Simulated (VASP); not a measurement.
# Al2Au (Immm) in VASP: notebook

Runs on Al2Au. Level: PBE. Tasks: relaxation of the atoms.

Everything below comes from runs of VASP 6.6.1. Logs are shortened: lines on timing, memory, paths and dates and some standing lists are left out, and cuts for length are marked.

### 1 The cell of the first run

Symmetry: Immm, No. 71, orthorhombic system. Conventional cell: a = 4.200 Å, b = 4.285 Å, c = 6.000 Å, α = 90.00°, β = 90.00°, γ = 90.00°. Au (site symmetry mmm) has 8 Al at 2.58 to 2.62 Å within 3.4 Å. Within 3.4 Å of Al (site symmetry mm2) lie 4 Au at 2.58 to 2.62 Å and 6 Al at 3.00 Å.

### 2 Relaxation of the atoms, PBE

Input file INCAR:

```
PREC = Accurate
ENCUT = 450
EDIFF = 1E-7
ISMEAR = -1
SIGMA = 0.05
LREAL = F
LASPH = T
NELM = 120
ALGO = Normal
ISIF = 2
LWAVE = F
LCHARG = F
GGA = PE
IBRION = 2
NSW = 60
EDIFFG = -0.01
GGA_COMPAT = F
NELMIN = 4
```

Input file KPOINTS:

```
Automatic mesh
0
Gamma
  7 7 7
```

Input file POSCAR:

```
Al2Au
1.0
   -0.0300000000      3.0000000000      3.0000000000
    3.0000000000     -0.0300000000      3.0000000000
    2.9700000000      2.9700000000      0.0000000000
Au Al
1 2
Direct
    0.0000000000      0.0000000000      0.0000000000
    0.7500000000      0.7500000000      0.7500000000
    0.2500000000      0.2500000000      0.2500000000
```

Potentials or basis: VASP PAW PBE potentials, release 64 (Au, Al).

The run is started by

```
$ cat potpaw_PBE.64/Au/POTCAR potpaw_PBE.64/Al/POTCAR > POTCAR
$ mpirun -np 1 vasp_std > vasp.out
```

OUTCAR:

```text
PREC = Accurate
   ENCUT = 450
   EDIFF = 1E-7
   ISMEAR = -1
   LREAL = F
   LASPH = T
   NELM = 120
   ISIF = 2
   GGA = PE
   IBRION = 2
   NSW = 60
   EDIFFG = -0.01
   NELMIN = 4

 ion  position               nearest neighbor table
   1  0.000  0.000  0.000-   2 2.58   3 2.58   3 2.58   2 2.58   2 2.62   2 2.62   3 2.62   3 2.62

   2  0.750  0.750  0.750-   1 2.58   1 2.58   1 2.62   1 2.62   3 3.00   3 3.00   3 3.00   3 3.00
                             3 3.00   3 3.00
   3  0.250  0.250  0.250-   1 2.58   1 2.58   1 2.62   1 2.62   2 3.00   2 3.00   2 3.00   2 3.00
                             2 3.00   2 3.00

  LATTYP: Found a body centered orthorhombic cell.
 ALAT       =     4.2002142802
 B/A-ratio  =     1.0202020202
 C/A-ratio  =     1.4284985479

  Lattice vectors:

 A1 = (   0.0300000000,  -3.0000000000,  -3.0000000000)
 A2 = (  -0.0300000000,   3.0000000000,  -3.0000000000)
 A3 = (   3.0000000000,  -0.0300000000,   3.0000000000)

Analysis of symmetry for initial positions (statically):
=====================================================================
 Subroutine PRICEL returns:
 Original cell was already a primitive cell.

 Routine SETGRP: Setting up the symmetry group for a
 body centered orthorhombic supercell.

 Subroutine GETGRP returns: Found  8 space group operations
 (whereof  8 operations were pure point group operations)
 out of a pool of  8 trial point group operations.

The static configuration has the point symmetry D_2h.

Analysis of symmetry for dynamics (positions and initial velocities):
=====================================================================
 Subroutine PRICEL returns:
 Original cell was already a primitive cell.

 Routine SETGRP: Setting up the symmetry group for a
 body centered orthorhombic supercell.

 Subroutine GETGRP returns: Found  8 space group operations
 (whereof  8 operations were pure point group operations)
 out of a pool of  8 trial point group operations.

The dynamic configuration has the point symmetry D_2h.

 Subroutine INISYM returns: Found  8 space group operations
 (whereof  8 operations are pure point group operations),
 and found     1 'primitive' translations

----------------------------------------------------------------------------------------

                                     Primitive cell

  volume of cell :      53.9946

  direct lattice vectors                    reciprocal lattice vectors
[... 109 lines left out ...]
     AMIX_MAG =   1.60;   BMIX_MAG =  1.00
  volume/ion in A,a.u.               =      18.00       121.46
  Fermi-wavevector in a.u.,A,eV,Ry     =   1.113716  2.104618 16.876160  1.240363
  Thomas-Fermi vector in A             =   2.250303
   LORBIT       =      0    0 simple, 1 ext, 2 COOP (PROOUT), +10 PAW based schemes
   GGA     = PE    functional components
   LHFCALC =     F    Hartree Fock is set to
   AEXX    =    0.0000 exact exchange contribution
   IVDW    =     0    specifies the selected vdW correction
   LEPSILON=     F    determine dielectric tensor
   LRPA    =     F    only Hartree local field effects (RPA)
 conjugate gradient relaxation of ions
 non-spin polarized calculation
  energy-cutoff  :      450.00
  volume of cell :       53.99
 maximum number of plane-waves:      1203
 NGX is ok and might be reduce to    30

--------------------------------------- Ionic step        1  -------------------------------------------

 number of electron      17.0000001 magnetization

 Free energy of the ion-electron system (eV)
  ---------------------------------------------------
  ext. energy  EPLUGINS =         0.00000000
  ---------------------------------------------------
  free energy    TOTEN  =       -12.00065494 eV

  energy without entropy =      -11.99215798  energy(sigma->0) =      -11.99640646

------------------------ aborting loop because EDIFF is reached ----------------------------------------

  FORCE on cell =-STRESS in cart. coord.  units (eV):
  Direction    XX          YY          ZZ          XY          YZ          ZX
  --------------------------------------------------------------------------------------
  -------------------------------------------------------------------------------------
  Total        1.0856288      1.0856288      1.0980910      0.6244095     -0.0000000     -0.0000000
  in kB       32.2137735     32.2137735     32.5835647     18.5280508     -0.0000000     -0.0000000
  external PRESSURE =      32.3370373 kB  Pullay stress =       0.0000000 kB
[... 61 lines left out ...]
--------------------------------------- Ionic step        3  -------------------------------------------

 number of electron      17.0000001 magnetization

 Free energy of the ion-electron system (eV)
  ---------------------------------------------------
  ext. energy  EPLUGINS =         0.00000000
  ---------------------------------------------------
  free energy    TOTEN  =       -12.00277141 eV

  energy without entropy =      -11.99371601  energy(sigma->0) =      -11.99824371

 E-fermi :   7.7891     XC(G=0): -10.5267

 val. band max:        7.7851920986   @ k =  -0.4286   0.0000   0.1429
 cond. band min:       7.8243743131   @ k =   0.2857   0.2857   0.1429
 fundamental gap:      0.0391822145
 Fermi energy:         7.7890743025

 k-point     1 :       0.0000    0.0000    0.0000
  band No.  band energies     occupation
      1      -2.7543      2.00000
      2       1.1874      2.00000
      3       1.1963      2.00000
      4       1.2064      2.00000
      5       2.1536      2.00000
      6       2.1549      2.00000
      7       9.9954      0.00000
      8      10.5998      0.00000
      9      10.8031      0.00000
     10      10.9165      0.00000
     11      11.5977      0.00000
     12      11.6796      0.00000
[... 331 lines left out ...]
 k-point    24 :       0.2857    0.2857    0.1429
  band No.  band energies     occupation
      1      -1.7950      2.00000
      2       0.9106      2.00000
      3       1.4315      2.00000
      4       1.4327      2.00000
      5       2.0058      2.00000
      6       2.2586      2.00000
      7       6.1436      2.00000
      8       7.8244      0.66097
      9       8.2450      0.00022
     10      10.0679      0.00000
     11      11.8718      0.00000
     12      13.1120      0.00000

 [... further k-points ...]

------------------------ aborting loop because EDIFF is reached ----------------------------------------

  FORCE on cell =-STRESS in cart. coord.  units (eV):
  Direction    XX          YY          ZZ          XY          YZ          ZX
  --------------------------------------------------------------------------------------
  -------------------------------------------------------------------------------------
  Total        1.0613474      1.0613474      1.1099968      0.4078004      0.0000000     -0.0000000
  in kB       31.4932735     31.4932735     32.9368434     12.1006284      0.0000000     -0.0000000
  external PRESSURE =      31.9744634 kB  Pullay stress =       0.0000000 kB
[... 18 lines left out ...]
  FREE ENERGIE OF THE ION-ELECTRON SYSTEM (eV)
  ---------------------------------------------------
  free  energy   TOTEN  =       -12.0027714071 eV

  energy  without entropy=      -11.9937160098  energy(sigma->0) =      -11.99824371

 reached required accuracy - stopping structural energy minimisation
```

CONTCAR:

```text
Al2Au
   1.00000000000000
    -0.0300000000000000    3.0000000000000000    3.0000000000000000
     3.0000000000000000   -0.0300000000000000    3.0000000000000000
     2.9700000000000002    2.9700000000000002    0.0000000000000000
  Au              Al
     1     2
Direct
     0.0000000000000000    0.0000000000000000    0.0000000000000000
     0.7472354050314286    0.7472354050314286    0.7527645949685714
     0.2527645949685715    0.2527645949685715    0.2472354050314285

  0.00000000E+00  0.00000000E+00  0.00000000E+00
  0.00000000E+00  0.00000000E+00  0.00000000E+00
  0.00000000E+00  0.00000000E+00  0.00000000E+00
```

Run time: 71 s. Hardware: 1 thread of Oxide Virtual Turin-like, shared host; peak memory 0.16 GiB.

Results:

| Item | Value |
| --- | --- |
| Free energy | -12.0028 eV |
| Energy gained by relaxing | 0.7 meV/atom |
| Ionic steps | 3 |
| Pressure after relaxing | 3.2 GPa |
| Band gap on the k mesh | zero (an odd number of electrons rules out a gap without spin polarisation) |

The path:
| step | energy change (eV) | largest force (eV/Å) | pressure (GPa) |
| --- | --- | --- | --- |
| 1 | 0.0000 | 0.1273 | 3.23 |
| 2 | -0.0013 | 0.0802 | 3.22 |
| 3 | -0.0021 | 0.0008 | 3.20 |

Final structure:
```
Au Al
1.0
    -0.03000    3.00000    3.00000
     3.00000   -0.03000    3.00000
     2.97000    2.97000    0.00000
Au Al
1 2
Cartesian
  0.0000 0.0000 0.0000
  4.4550 4.4550 4.4834
  1.4850 1.4850 1.5166
```

Levels at points of the mesh, in eV from the Fermi level:
```csv
k point,band 6,band 7,band 8,band 9,band 10,band 11,band 12
"(0.00, 0.00, 0.00)",-5.63,2.21,2.81,3.01,3.13,3.81,3.89
```

Caveat: spin-orbit coupling is left out, which moves the levels of the heavy elements.

### 3 Relaxation of the atoms, PBE

Input file INCAR:

```
ALGO = Normal
EDIFF = 1E-7
EDIFFG = -0.01
ENCUT = 450
GGA = PE
GGA_COMPAT = F
IBRION = 2
ISIF = 2
ISMEAR = -1
LASPH = T
LCHARG = F
LREAL = F
LWAVE = F
NELM = 120
NELMIN = 4
NSW = 60
PREC = Accurate
SIGMA = 0.05
```

Input file KPOINTS:

```
k-points
0
Gamma
  7 7 7
```

Input file POSCAR:

```
Al2Au
1.0
   -0.0150000000      3.0000000000      3.0000000000
    3.0000000000     -0.0150000000      3.0000000000
    2.9850000000      2.9850000000      0.0000000000
Au Al
1 2
Direct
    0.0000000000      0.0000000000      0.0000000000
    0.7500000000      0.7500000000      0.7500000000
    0.2500000000      0.2500000000      0.2500000000
```

Potentials or basis: VASP PAW PBE potentials, release 64 (Au, Al).

The run is started by

```
$ cat potpaw_PBE.64/Au/POTCAR potpaw_PBE.64/Al/POTCAR > POTCAR
$ mpirun -np 1 vasp_std > vasp.out
```

It took 65 s on 1 thread of Oxide Virtual Turin-like, shared host; peak memory 0.15 GiB.

The run converged. Its results:

* Free energy: -12.0060 eV
* Energy gained by relaxing: 0.2 meV/atom
* Ionic steps: 3
* Pressure after relaxing: 3.2 GPa
* Band gap on the k mesh: zero (an odd number of electrons rules out a gap without spin polarisation)

Stress tensor (GPa, compression positive):
```
3.17 0.62 0.00
0.62 3.17 0.00
0.00 0.00 3.21
```

Step by step:
| step | energy change (eV) | largest force (eV/Å) | pressure (GPa) |
| --- | --- | --- | --- |
| 1 | 0.0000 | 0.0633 | 3.19 |
| 2 | -0.0003 | 0.0398 | 3.18 |
| 3 | -0.0005 | 0.0002 | 3.18 |

Final structure:
```yaml
crystal:
  lattice:
    - [-0.01500, 3.00000, 3.00000]
    - [3.00000, -0.01500, 3.00000]
    - [2.98500, 2.98500, 0.00000]
  atoms:
    - { symbol: Au, position: [0.00000, 0.00000, 0.00000] }
    - { symbol: Al, position: [0.74863, 0.74863, 0.75137] }
    - { symbol: Al, position: [0.25137, 0.25137, 0.24863] }
```

Levels at points of the mesh, in eV from the Fermi level:
```
           k point  band 7  band 8  band 9  band 10  band 11  band 12
(0.00, 0.00, 0.00)    2.24    2.89    2.98     3.04     3.86     3.91
```

Caveat: spin-orbit coupling is left out, which moves the levels of the heavy elements.

The gap in the log of VASP goes by the Fermi energy; the results here count the filled bands.